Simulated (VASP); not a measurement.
A run of VASP 6.6.1 is set up as follows.

File INCAR:

```
SYSTEM = TmSnPd2
ALGO = Normal ; EDIFF = 1E-6
ENCUT = 520 ; GGA = PE
GGA_COMPAT = .False. ; ISIF = 2
ISMEAR = -1 ; LASPH = .True.
LCHARG = .True. ; LELF = .True.
LMAXMIX = 6 ; LREAL = .False.
LVHAR = .True. ; LWAVE = .False.
NBANDS = 36 ; NELM = 200
PREC = Accurate ; SIGMA = 0.1
```

KPOINTS

```
Automatic mesh
0
Gamma
  5 5 5
  0.5 0.5 0.5
```

POSCAR

```
TmSnPd2
1.0
    0.0947740000      3.4691160000      3.3498370000
    3.4449120000      0.0366610000      3.4079490000
    3.3618870000      3.4442030000      0.1196860000
Sn Pd Tm
1 2 1
Direct
    0.9896500000      0.0093910000      0.9989820000
    0.5051960000      0.5135150000      0.4922710000
    0.2495480000      0.2436870000      0.2364130000
    0.7686740000      0.7525470000      0.7262400000
```

Potentials or basis: VASP PAW PBE potentials, release 64 (Sn_d, Pd, Tm).

Command:

```sh
$ cat potpaw_PBE.64/Sn_d/POTCAR potpaw_PBE.64/Pd/POTCAR potpaw_PBE.64/Tm/POTCAR > POTCAR
$ mpirun -np 1 vasp_std > vasp.out
```

(1) Estimate the largest force.

(2) Predict the band gap on the k mesh.

(3) What does it give for the pressure?

## Answers

(1) 1.119 eV/Å.

(2) zero (an odd number of electrons rules out a gap without spin polarisation).

(3) 4.9 GPa.

Caveat: the cell stands under pressure; spin-orbit coupling is left out, which moves the levels of the heavy elements; semilocal functionals describe open f shells poorly, which spoils levels, moments and volumes; forces of over 1 eV/Å act on the atoms, so gaps and moduli don't describe the material at rest.

Timing: the PBE single point behind this (4 atoms in its input) needed 6.6 min on one MPI rank of Intel Xeon (Emerald Rapids). The host was shared, so the time is rough.
